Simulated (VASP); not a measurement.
# ZnSe in VASP: notebook

Runs on ZnSe. Level: PBE. Tasks: molecular dynamics, single point.

Everything below comes from runs of VASP 6.6.1. Logs are shortened: lines on timing, memory, paths and dates and some standing lists are left out, and cuts for length are marked.

## Step 1: The cell of the first run

Symmetry: F-43m, No. 216, cubic system. Conventional cell: a = 5.665 Å, b = 5.665 Å, c = 5.665 Å, α = 90.00°, β = 90.00°, γ = 90.00°. Zn (site symmetry -43m) has 4 Se at 2.45 Å within 3.2 Å. Se (site symmetry -43m) has 4 Zn at 2.45 Å within 3.2 Å.

## Step 2: Molecular dynamics, PBE

INCAR

```
SYSTEM = ZnSe
PREC = Normal
ENCUT = 350
EDIFF = 1E-5
ISMEAR = 0
SIGMA = 0.1
LREAL = .False.
LASPH = .True.
NELM = 120
ALGO = Normal
ISIF = 2
LWAVE = .False.
LCHARG = .False.
GGA = PE
IBRION = 0
NSW = 3
POTIM = 0.5
TEBEG = 1200.0
TEEND = 1200.0
ISYM = 0
NELMIN = 4
RANDOM_SEED = 8 0 0
MDALGO = 2
SMASS = 0
GGA_COMPAT = .False.
MAXMIX = 40
```

KPOINTS

```
Automatic mesh
0
Gamma
  3 3 3
  0 0 0
```

POSCAR

```
ZnSe
1.0
    0.0000000000      2.8324425407      2.8324425407
    2.8324425407      0.0000000000      2.8324425407
    2.8324425407      2.8324425407      0.0000000000
Zn Se
1 1
Direct
    0.0000000000      0.0000000000      0.0000000000
    0.7500000000      0.7500000000      0.7500000000
```

Potentials or basis: VASP PAW PBE potentials, release 64 (Zn, Se).

The run is started by

```
$ cat potpaw_PBE.64/Zn/POTCAR potpaw_PBE.64/Se/POTCAR > POTCAR
$ mpirun -np 1 vasp_std > vasp.out
```

OUTCAR:

```text
SYSTEM = ZnSe
   PREC = Normal
   ENCUT = 350
   EDIFF = 1E-5
   ISMEAR = 0
   LREAL = .False.
   LASPH = .True.
   NELM = 120
   ISIF = 2
   GGA = PE
   IBRION = 0
   NSW = 3
   POTIM = 0.5
   TEBEG = 1200.0
   ISYM = 0
   NELMIN = 4

 ion  position               nearest neighbor table
   1  0.000  0.000  0.000-   2 2.45   2 2.45   2 2.45   2 2.45
   2  0.750  0.750  0.750-   1 2.45   1 2.45   1 2.45   1 2.45

IMPORTANT INFORMATION: All symmetrisations will be switched off!
NOSYMM: (Re-)initialisation of all symmetry stuff for point group C_1.

----------------------------------------------------------------------------------------

                                     Primitive cell

  volume of cell :      45.4478

  direct lattice vectors                    reciprocal lattice vectors
     0.000000000  2.832442541  2.832442541    -0.176526088  0.176526088  0.176526088
     2.832442541  0.000000000  2.832442541     0.176526088 -0.176526088  0.176526088
     2.832442541  2.832442541  0.000000000     0.176526088  0.176526088 -0.176526088

  length of vectors
     4.005678656  4.005678656  4.005678656     0.305752153  0.305752153  0.305752153

  position of ions in fractional coordinates (direct lattice)
     0.000000000  0.000000000  0.000000000
     0.750000000  0.750000000  0.750000000

  ion indices of the primitive-cell ions
   primitive index   ion index
                 1           1
                 2           2

----------------------------------------------------------------------------------------

 KPOINTS: Automatic mesh

Automatic generation of k-mesh.
 Grid dimensions read from file:
 generate k-points for:    3    3    3

 Generating k-lattice:

  Cartesian coordinates                     Fractional coordinates (reciprocal lattice)
    -0.058842029  0.058842029  0.058842029     0.333333333  0.000000000  0.000000000
     0.058842029 -0.058842029  0.058842029     0.000000000  0.333333333  0.000000000
     0.058842029  0.058842029 -0.058842029     0.000000000  0.000000000  0.333333333

  Length of vectors
     0.101917384  0.101917384  0.101917384

  Shift w.r.t. Gamma in fractional coordinates (k-lattice)
     0.000000000  0.000000000  0.000000000

 Subroutine IBZKPT returns following result:
 ===========================================

 Found     14 irreducible k-points:

 Following reciprocal coordinates:
            Coordinates               Weight
  0.000000  0.000000  0.000000      1.000000
  0.333333  0.000000  0.000000      2.000000
  0.000000  0.333333  0.000000      2.000000
  0.000000  0.000000  0.333333      2.000000
  0.333333  0.333333  0.333333      2.000000
  0.333333  0.333333  0.000000      2.000000
  0.000000  0.333333  0.333333      2.000000
  0.333333  0.000000  0.333333      2.000000
 -0.333333  0.333333  0.000000      2.000000
  0.000000 -0.333333  0.333333      2.000000
  0.333333  0.000000 -0.333333      2.000000
  0.333333  0.333333 -0.333333      2.000000
 -0.333333  0.333333 -0.333333      2.000000
  0.333333 -0.333333 -0.333333      2.000000
   k-points           NKPTS =     14   k-points in BZ     NKDIM =     14   number of bands    NBANDS=     13
   number of dos      NEDOS =    301   number of ions     NIONS =      2
   total plane-waves  NPLWV =   5832
   dimension x,y,z NGX =    18 NGY =   18 NGZ =   18
   dimension x,y,z NGXF=    36 NGYF=   36 NGZF=   36
   ions per type =               1   1
   NGX,Y,Z   is equivalent  to a cutoff of   7.47,  7.47,  7.47 a.u.
   NGXF,Y,Z  is equivalent  to a cutoff of  14.94, 14.94, 14.94 a.u.
 SYSTEM =  ZnSe
   PREC   = normal    normal or accurate (medium, high low for compatibility)
   ISTART =      0    job   : 0-new  1-cont  2-samecut
   ICHARG =      2    charge: 1-file 2-atom 10-const
   ISPIN  =      1    spin polarized calculation?
   LNONCOLLINEAR =      F non collinear calculations
   LSORBIT =      F    spin-orbit coupling
   LASPH  =      T    aspherical Exc in radial PAW
   ENCUT  =  350.0 eV  25.72 Ry    5.07 a.u.   6.11  6.11  6.11*2*pi/ulx,y,z
   NELM   =    120;   NELMIN=  4; NELMDL= -5     # of ELM steps
   EDIFF  = 0.1E-04   stopping-criterion for ELM
   LREAL  =      F    real-space projection
   EDIFFG = 0.1E-03   stopping-criterion for IOM
   NSW    =      3    number of steps for IOM
   IBRION =      0    ionic relax: 0-MD 1-quasi-New 2-CG
   NFREE  =      0    steps in history (QN), initial steepest desc. (CG)
   ISIF   =      2    stress and relaxation
   ISYM   =      0    0-nonsym 1-usesym 2-fastsym
   POTIM  = 0.5000    time-step for ionic-motion
   TEBEG  = 1200.0;   TEEND  =1200.0 temperature during run
   PSTRESS=    0.0 pullay stress
   NELECT =      18.0000    total number of electrons
   NUPDOWN=      -1.0000    fix difference up-down
   EMIN   =  10.00;   EMAX   =-10.00  energy-range for DOS
   EFERMI =   0.00;   METHOD = LEGACY
   ISMEAR =     0;   SIGMA  =   0.10  broadening in eV -4-tet -1-fermi 0-gaus
   EFERMI_NEDOS =   21; number of points for ismear=-14 and -15
   IALGO  =     38    algorithm
   IMIX   =      4    mixing-type and parameters
     AMIX     =   0.40;   BMIX     =  1.00
     AMIX_MAG =   1.60;   BMIX_MAG =  1.00
  volume/ion in A,a.u.               =      22.72       153.35
  Fermi-wavevector in a.u.,A,eV,Ry     =   1.202249  2.271922 19.665909  1.445404
  Thomas-Fermi vector in A             =   2.338036
   LORBIT       =      0    0 simple, 1 ext, 2 COOP (PROOUT), +10 PAW based schemes
   GGA     = PE    functional components
   LHFCALC =     F    Hartree Fock is set to
   AEXX    =    0.0000 exact exchange contribution
   IVDW    =     0    specifies the selected vdW correction
   LEPSILON=     F    determine dielectric tensor
   LRPA    =     F    only Hartree local field effects (RPA)
 molecular dynamics for ions
 non-spin polarized calculation
 Gauss-broadening in eV      SIGMA  =   0.10
  energy-cutoff  :      350.00
  volume of cell :       45.45
 maximum number of plane-waves:       680
   NGX = 13   NGY = 13   NGZ = 13

--------------------------------------- Ionic step        1  -------------------------------------------

 number of electron      18.0000123 magnetization

 Free energy of the ion-electron system (eV)
  ---------------------------------------------------
  ext. energy  EPLUGINS =         0.00000000
  ---------------------------------------------------
  free energy    TOTEN  =        -5.73721633 eV

  energy without entropy =       -5.73721633  energy(sigma->0) =       -5.73721633

------------------------ aborting loop because EDIFF is reached ----------------------------------------

  FORCE on cell =-STRESS in cart. coord.  units (eV):
  Direction    XX          YY          ZZ          XY          YZ          ZX
  --------------------------------------------------------------------------------------
  -------------------------------------------------------------------------------------
  Total        0.9961095      0.9961078      0.9961108      0.0001943      0.0002031      0.0001979
  in kB       35.1159440     35.1158843     35.1159906      0.0068496      0.0071603      0.0069753
  external PRESSURE =      35.1159396 kB  Pullay stress =       0.0000000 kB

 VOLUME and BASIS-vectors are now :
 -----------------------------------------------------------------------------
  energy-cutoff  :      350.00
  volume of cell :       45.45
      direct lattice vectors                 reciprocal lattice vectors
     0.000000000  2.832442541  2.832442541    -0.176526088  0.176526088  0.176526088
     2.832442541  0.000000000  2.832442541     0.176526088 -0.176526088  0.176526088
     2.832442541  2.832442541  0.000000000     0.176526088  0.176526088 -0.176526088

 POSITION                                       TOTAL-FORCE (eV/Angst)
 -----------------------------------------------------------------------------------
      0.00000      0.00000      0.00000        -0.000012     -0.000019     -0.000021
      4.24866      4.24866      4.24866         0.000010      0.000001     -0.000010
 -----------------------------------------------------------------------------------
    total drift:                               -0.000002     -0.000019     -0.000032

  FREE ENERGIE OF THE ION-ELECTRON SYSTEM (eV)
  ---------------------------------------------------
  free  energy   TOTEN  =        -5.7372163251 eV
[... 43 lines left out ...]
  FREE ENERGIE OF THE ION-ELECTRON SYSTEM (eV)
  ---------------------------------------------------
  free  energy   TOTEN  =        -5.7371542202 eV

  energy  without entropy=       -5.7371542202  energy(sigma->0) =       -5.73715422

  ENERGY OF THE ELECTRON-ION-THERMOSTAT SYSTEM (eV)
  ---------------------------------------------------
% ion-electron   TOTEN  =        -5.737154  see above
  kinetic energy EKIN   =         0.155051
  kin. lattice  EKIN_LAT=         0.000000  (temperature 1199.52 K)
  nose potential ES     =         0.000000
  nose kinetic   EPS    =         0.000000
  ---------------------------------------------------
  total energy   ETOTAL =        -5.582104 eV

--------------------------------------- Ionic step        3  -------------------------------------------

 number of electron      18.0000117 magnetization

 Free energy of the ion-electron system (eV)
  ---------------------------------------------------
  ext. energy  EPLUGINS =         0.00000000
  ---------------------------------------------------
  free energy    TOTEN  =        -5.73696956 eV

  energy without entropy =       -5.73696956  energy(sigma->0) =       -5.73696956

 E-fermi :   2.1921     XC(G=0):  -9.2813

 val. band max:        1.7360709870   @ k =   0.0000   0.0000   0.0000
 cond. band min:       2.9796908610   @ k =   0.0000   0.0000   0.0000
 fundamental gap:      1.2436198741
 Fermi energy:         2.1920846871

 k-point     1 :       0.0000    0.0000    0.0000
  band No.  band energies     occupation
      1     -11.5313      2.00000
      2      -4.9122      2.00000
      3      -4.9094      2.00000
      4      -4.9029      2.00000
      5      -4.5458      2.00000
      6      -4.5458      2.00000
      7       1.7155      2.00000
      8       1.7220      2.00000
      9       1.7361      2.00000
     10       2.9797      0.00000
     11       7.4430      0.00000
     12       7.4528      0.00000
     13       7.4576      0.00000

 k-point     2 :       0.3333    0.0000    0.0000
  band No.  band energies     occupation
      1     -10.9579      2.00000
      2      -4.8428      2.00000
      3      -4.8413      2.00000
      4      -4.7311      2.00000
      5      -4.5387      2.00000
      6      -4.5383      2.00000
      7      -2.3661      2.00000
      8       1.0294      2.00000
      9       1.0404      2.00000
     10       4.3420      0.00000
     11       8.1134      0.00000
     12       8.1324      0.00000
     13       9.2851      0.00000
[... 212 lines left out ...]
 POSITION                                       TOTAL-FORCE (eV/Angst)
 -----------------------------------------------------------------------------------
      2.83421      5.66065      2.83045        -0.019046      0.047041      0.021617
      4.24720      4.25217      4.25031         0.017937     -0.044231     -0.020357
 -----------------------------------------------------------------------------------
    total drift:                               -0.001109      0.002810      0.001260

  FREE ENERGIE OF THE ION-ELECTRON SYSTEM (eV)
  ---------------------------------------------------
  free  energy   TOTEN  =        -5.7369695609 eV

  energy  without entropy=       -5.7369695609  energy(sigma->0) =       -5.73696956

  ENERGY OF THE ELECTRON-ION-THERMOSTAT SYSTEM (eV)
  ---------------------------------------------------
% ion-electron   TOTEN  =        -5.736970  see above
  kinetic energy EKIN   =         0.154867
  kin. lattice  EKIN_LAT=         0.000000  (temperature 1198.10 K)
  nose potential ES     =        -0.000002
  nose kinetic   EPS    =         0.000000
  ---------------------------------------------------
  total energy   ETOTAL =        -5.582104 eV
```

Wall time 7.3 s (1 thread of AMD EPYC 7R13, shared host); peak memory 0.13 GiB.

Step by step:
| step | potential energy change (eV) | largest force (eV/Å) | pressure (GPa) | volume (Å³) | temperature (K) |
| --- | --- | --- | --- | --- | --- |
| 1 | 0.0000 | 0.0000 | 3.51 | 45.45 | 1200 |
| 2 | 0.0001 | 0.0285 | 3.58 | 45.45 | 1200 |
| 3 | 0.0002 | 0.0552 | 3.55 | 45.45 | 1198 |

Caveat: the k points lie up to 0.64 Å⁻¹ apart.

(Continued in part 2 of 2.)
